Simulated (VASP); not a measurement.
# MoS2 in VASP: single point with PBEsol

Aim: the single point of MoS2 with PBEsol.

Program: VASP 6.6.1. These are calculated values, not measurements. Logs are shortened: lines on timing, memory, paths and dates and some standing lists are left out, and cuts for length are marked.

**1. The cell of the first run**

The cell holds a slab with vacuum, 3 atoms: a = 3.205 Å, b = 3.205 Å, c = 24.520 Å, α = 90.00°, β = 90.00°, γ = 120.00°.

**2. Single point, PBEsol**

INCAR reads:

```
ALGO = Normal
DIPOL = 0.5 0.5 0.371
EDIFF = 1E-6
ENCUT = 400
GGA = PS
GGA_COMPAT = F
IDIPOL = 3
ISIF = 2
ISMEAR = 0
LASPH = T
LCHARG = T
LDIPOL = T
LELF = T
LREAL = F
LVACPOTAV = T
LVHAR = T
LWAVE = F
NBANDS = 20
NELM = 120
NELMDL = -8
PREC = Accurate
SIGMA = 0.04
```

KPOINTS reads:

```
k-points
0
Gamma
  12 12 1
```

POSCAR reads:

```
MoS2
1.0
    3.2045863062      0.0000000000      0.0000000000
   -1.6022931531      2.7752531498      0.0000000000
    0.0000000000      0.0000000000     24.5200000000
S Mo
2 1
Direct
    0.6666666667      0.3333333333      0.3082554476
    0.6666666667      0.3333333333      0.4343359458
    0.3333333333      0.6666666667      0.3712788866
```

Potentials or basis: VASP PAW PBE potentials, release 64 (S, Mo_sv).

Launch:

```console
cat potpaw_PBE.64/S/POTCAR potpaw_PBE.64/Mo_sv/POTCAR > POTCAR
mpirun -np 1 vasp_std > vasp.out
```

OUTCAR:

```text
EDIFF = 1E-6
   ENCUT = 400
   GGA = PS
   ISIF = 2
   ISMEAR = 0
   LASPH = T
   LREAL = F
   NELM = 120
   NELMDL = -8
   PREC = Accurate

 ion  position               nearest neighbor table
   1  0.667  0.333  0.308-   3 2.41   3 2.41   3 2.41
   2  0.667  0.333  0.434-   3 2.41   3 2.41   3 2.41
   3  0.333  0.667  0.371-   1 2.41   1 2.41   1 2.41   2 2.41   2 2.41   2 2.41

  LATTYP: Found a hexagonal cell.
 ALAT       =     3.2045863062
 C/A-ratio  =     7.6515336637

  Lattice vectors:

 A1 = (   3.2045863062,   0.0000000000,   0.0000000000)
 A2 = (  -1.6022931531,   2.7752531498,   0.0000000000)
 A3 = (   0.0000000000,   0.0000000000,  24.5200000000)

Analysis of symmetry for initial positions (statically):
=====================================================================
 Subroutine PRICEL returns:
 Original cell was already a primitive cell.

 Routine SETGRP: Setting up the symmetry group for a
 hexagonal supercell.

 Subroutine GETGRP returns: Found  6 space group operations
 (whereof  6 operations were pure point group operations)
 out of a pool of 24 trial point group operations.

The static configuration has the point symmetry C_3v.

Analysis of symmetry for dynamics (positions and initial velocities):
=====================================================================
 Subroutine PRICEL returns:
 Original cell was already a primitive cell.

 Routine SETGRP: Setting up the symmetry group for a
 hexagonal supercell.

 Subroutine GETGRP returns: Found  6 space group operations
 (whereof  6 operations were pure point group operations)
 out of a pool of 24 trial point group operations.

The dynamic configuration has the point symmetry C_3v.

 Subroutine INISYM returns: Found  6 space group operations
 (whereof  6 operations are pure point group operations),
 and found     1 'primitive' translations

----------------------------------------------------------------------------------------

                                     Primitive cell

  volume of cell :     218.0696

  direct lattice vectors                    reciprocal lattice vectors
     3.204586306  0.000000000  0.000000000     0.312052760  0.180163745  0.000000000
    -1.602293153  2.775253150  0.000000000     0.000000000  0.360327489  0.000000000
     0.000000000  0.000000000 24.520000000     0.000000000  0.000000000  0.040783034

  length of vectors
     3.204586306  3.204586306 24.520000000     0.360327489  0.360327489  0.040783034

  position of ions in fractional coordinates (direct lattice)
     0.666666667  0.333333333  0.308255448
     0.666666667  0.333333333  0.434335946
     0.333333333  0.666666667  0.371278887

  ion indices of the primitive-cell ions
   primitive index   ion index
                 1           1
                 2           2
                 3           3

----------------------------------------------------------------------------------------

 KPOINTS: k-points

Automatic generation of k-mesh.
 Grid dimensions read from file:
 generate k-points for:   12   12    1

 Generating k-lattice:

  Cartesian coordinates                     Fractional coordinates (reciprocal lattice)
     0.026004397  0.015013645  0.000000000     0.083333333  0.000000000  0.000000000
     0.000000000  0.030027291  0.000000000     0.000000000  0.083333333  0.000000000
     0.000000000  0.000000000  0.040783034     0.000000000  0.000000000  1.000000000

  Length of vectors
     0.030027291  0.030027291  0.040783034

  Shift w.r.t. Gamma in fractional coordinates (k-lattice)
     0.000000000  0.000000000  0.000000000

 Subroutine IBZKPT returns following result:
 ===========================================

 Found     19 irreducible k-points:

 Following reciprocal coordinates:
            Coordinates               Weight
  0.000000  0.000000  0.000000      1.000000
  0.083333  0.000000  0.000000      6.000000
  0.166667  0.000000  0.000000      6.000000
  0.250000  0.000000  0.000000      6.000000
  0.333333 -0.000000  0.000000      6.000000
  0.416667  0.000000  0.000000      6.000000
[... 11 lines left out ...]
  0.333333  0.250000  0.000000     12.000000
  0.333333  0.333333  0.000000      2.000000
   k-points           NKPTS =     19   k-points in BZ     NKDIM =     19   number of bands    NBANDS=     20
   number of dos      NEDOS =    301   number of ions     NIONS =      3
   total plane-waves  NPLWV =  92160
   dimension x,y,z NGX =    24 NGY =   24 NGZ =  160
   dimension x,y,z NGXF=    48 NGYF=   48 NGZF=  320
   ions per type =               2   1
   NGX,Y,Z   is equivalent  to a cutoff of  12.45, 12.45, 10.85 a.u.
   NGXF,Y,Z  is equivalent  to a cutoff of  24.90, 24.90, 21.70 a.u.
 SYSTEM =  unknown system
   PREC   = accura    normal or accurate (medium, high low for compatibility)
   ISTART =      0    job   : 0-new  1-cont  2-samecut
   ICHARG =      2    charge: 1-file 2-atom 10-const
   ISPIN  =      1    spin polarized calculation?
   LNONCOLLINEAR =      F non collinear calculations
   LSORBIT =      F    spin-orbit coupling
   LASPH  =      T    aspherical Exc in radial PAW
   ENCUT  =  400.0 eV  29.40 Ry    5.42 a.u.   5.23  5.23 39.99*2*pi/ulx,y,z
   NELM   =    120;   NELMIN=  2; NELMDL= -8     # of ELM steps
   EDIFF  = 0.1E-05   stopping-criterion for ELM
   LREAL  =      F    real-space projection
   EDIFFG = 0.1E-04   stopping-criterion for IOM
   NSW    =      0    number of steps for IOM
   IBRION =     -1    ionic relax: 0-MD 1-quasi-New 2-CG
   NFREE  =      0    steps in history (QN), initial steepest desc. (CG)
   ISIF   =      2    stress and relaxation
   ISYM   =      2    0-nonsym 1-usesym 2-fastsym
   POTIM  = 0.5000    time-step for ionic-motion
   TEBEG  =    0.0;   TEEND  =   0.0 temperature during run
   PSTRESS=    0.0 pullay stress
   NELECT =      26.0000    total number of electrons
   NUPDOWN=      -1.0000    fix difference up-down
   EMIN   =  10.00;   EMAX   =-10.00  energy-range for DOS
   EFERMI =   0.00;   METHOD = LEGACY
   ISMEAR =     0;   SIGMA  =   0.04  broadening in eV -4-tet -1-fermi 0-gaus
   EFERMI_NEDOS =   21; number of points for ismear=-14 and -15
   IALGO  =     38    algorithm
   IMIX   =      4    mixing-type and parameters
     AMIX     =   0.40;   BMIX     =  1.00
     AMIX_MAG =   1.60;   BMIX_MAG =  1.00
  volume/ion in A,a.u.               =      72.69       490.54
  Fermi-wavevector in a.u.,A,eV,Ry     =   0.805751  1.522649  8.833377  0.649235
  Thomas-Fermi vector in A             =   1.914055
   LORBIT       =      0    0 simple, 1 ext, 2 COOP (PROOUT), +10 PAW based schemes
   GGA     = PS    functional components
   LHFCALC =     F    Hartree Fock is set to
   AEXX    =    0.0000 exact exchange contribution
   IVDW    =     0    specifies the selected vdW correction
   LEPSILON=     F    determine dielectric tensor
   LRPA    =     F    only Hartree local field effects (RPA)
 non-spin polarized calculation
 Gauss-broadening in eV      SIGMA  =   0.04
  energy-cutoff  :      400.00
  volume of cell :      218.07
 maximum number of plane-waves:      4004
 NGX is ok and might be reduce to    24
   NGX = 11   NGY = 11   NGZ = 79

 dipolmoment           0.000000      0.000000      0.000019 electrons x Angstroem

 number of electron      26.0000002 magnetization

 dipolmoment           0.000000      0.000000     -0.000031 electrons x Angstroem

 Free energy of the ion-electron system (eV)
  ---------------------------------------------------
  ext. energy  EPLUGINS =         0.00000000
  ---------------------------------------------------
  free energy    TOTEN  =       -23.38523821 eV

  energy without entropy =      -23.38523821  energy(sigma->0) =      -23.38523821

 E-fermi :  -2.5612     XC(G=0):  -3.1132

 val. band max:       -2.7486792235   @ k =   0.0000   0.0000   0.0000
 cond. band min:      -1.2998040538   @ k =   0.3333   0.3333   0.0000
 fundamental gap:      1.4488751697
 Fermi energy:        -2.5612052582

 k-point     1 :       0.0000    0.0000    0.0000
  band No.  band energies     occupation
      1     -63.6243      2.00000
      2     -37.7926      2.00000
      3     -37.6054      2.00000
      4     -37.6054      2.00000
      5     -16.8897      2.00000
      6     -15.5282      2.00000
[... 12 lines left out ...]
     19       2.8648      0.00000
     20       3.1744      0.00000

 k-point     2 :       0.0833    0.0000    0.0000
  band No.  band energies     occupation
      1     -63.6220      2.00000
      2     -37.7880      2.00000
      3     -37.6298      2.00000
      4     -37.6109      2.00000
      5     -16.7888      2.00000
      6     -15.4885      2.00000
[... 12 lines left out ...]
     19       2.9983      0.00000
     20       3.4192      0.00000

 k-point     3 :       0.1667    0.0000    0.0000
  band No.  band energies     occupation
      1     -63.6156      2.00000
      2     -37.7751      2.00000
      3     -37.6958      2.00000
      4     -37.6261      2.00000
      5     -16.5023      2.00000
      6     -15.3759      2.00000
[... 12 lines left out ...]
     19       3.3879      0.00000
     20       3.8595      0.00000

 k-point     4 :       0.2500    0.0000    0.0000
  band No.  band energies     occupation
      1     -63.6069      2.00000
      2     -37.7847      2.00000
      3     -37.7574      2.00000
      4     -37.6467      2.00000
      5     -16.0794      2.00000
      6     -15.2109      2.00000
[... 314 lines left out ...]
 k-point    18 :       0.3333    0.2500    0.0000
  band No.  band energies     occupation
      1     -63.5863      2.00000
      2     -37.8986      2.00000
      3     -37.7895      2.00000
      4     -37.7153      2.00000
      5     -14.8782      2.00000
      6     -14.7167      2.00000
[... 12 lines left out ...]
     19       5.3358      0.00000
     20       6.4606      0.00000

 k-point    19 :       0.3333    0.3333    0.0000
  band No.  band energies     occupation
      1     -63.5851      2.00000
      2     -37.8728      2.00000
      3     -37.8300      2.00000
      4     -37.7130      2.00000
      5     -14.8029      2.00000
      6     -14.6785      2.00000
[... 12 lines left out ...]
     19       4.7805      0.00000
     20       6.7587      0.00000

------------------------ aborting loop because EDIFF is reached ----------------------------------------

  FORCE on cell =-STRESS in cart. coord.  units (eV):
  Direction    XX          YY          ZZ          XY          YZ          ZX
  --------------------------------------------------------------------------------------
  -------------------------------------------------------------------------------------
  Total       -2.0821909     -2.0821909     -0.6180524     -0.0000000      0.0000000      0.0000000
  in kB      -15.2980504    -15.2980504     -4.5408888     -0.0000000      0.0000000      0.0000000
  external PRESSURE =     -11.7123299 kB  Pullay stress =       0.0000000 kB

 VOLUME and BASIS-vectors are now :
 -----------------------------------------------------------------------------
  energy-cutoff  :      400.00
  volume of cell :      218.07
      direct lattice vectors                 reciprocal lattice vectors
     3.204586306  0.000000000  0.000000000     0.312052760  0.180163745  0.000000000
    -1.602293153  2.775253150  0.000000000     0.000000000  0.360327489  0.000000000
     0.000000000  0.000000000 24.520000000     0.000000000  0.000000000  0.040783034

 POSITION                                       TOTAL-FORCE (eV/Angst)
 -----------------------------------------------------------------------------------
      1.60229      0.92508      7.55842         0.000000     -0.000000      0.157638
      1.60229      0.92508     10.64992         0.000000      0.000000     -0.170069
     -0.00000      1.85017      9.10376        -0.000000      0.000000      0.012430
 -----------------------------------------------------------------------------------
    total drift:                                0.000000      0.000000      0.000808

  FREE ENERGIE OF THE ION-ELECTRON SYSTEM (eV)
  ---------------------------------------------------
  free  energy   TOTEN  =       -23.3852382100 eV

  energy  without entropy=      -23.3852382100  energy(sigma->0) =      -23.38523821

 vacuum level on the upper side and lower side of the slab         3.133         3.133
```

It took 2.8 min on 1 thread of Intel Xeon 8259CL, shared host; peak memory 0.28 GiB.

Results:

| Property | Result |
| --- | --- |
| Free energy | -23.3852 eV |
| Largest force | 0.170 eV/Å |
| Band gap on the k mesh | 1.45 eV (least direct gap 1.59 eV) |

Forces on the atoms (eV/Å):
```
S    0.000  0.000  0.158
S    0.000  0.000 -0.170
Mo   0.000  0.000  0.012
```

Levels at points of the mesh, in eV from the valence-band top:
| k point | band 9 | band 10 | band 11 | band 12 | band 13 | band 14 | band 15 | band 16 | band 17 | band 18 |
| --- | --- | --- | --- | --- | --- | --- | --- | --- | --- | --- |
| (0.00, 0.00, 0.00) | -2.80 | -1.77 | -1.68 | -1.68 | 0.00 | 2.62 | 2.62 | 2.93 | 2.93 | 5.38 |
| (0.50, 0.00, 0.00) | -4.17 | -3.31 | -1.88 | -1.15 | -0.73 | 2.06 | 2.59 | 3.76 | 4.23 | 6.00 |

Caveat: the PAW data sets were made with another functional, which shifts forces and pressure a little.
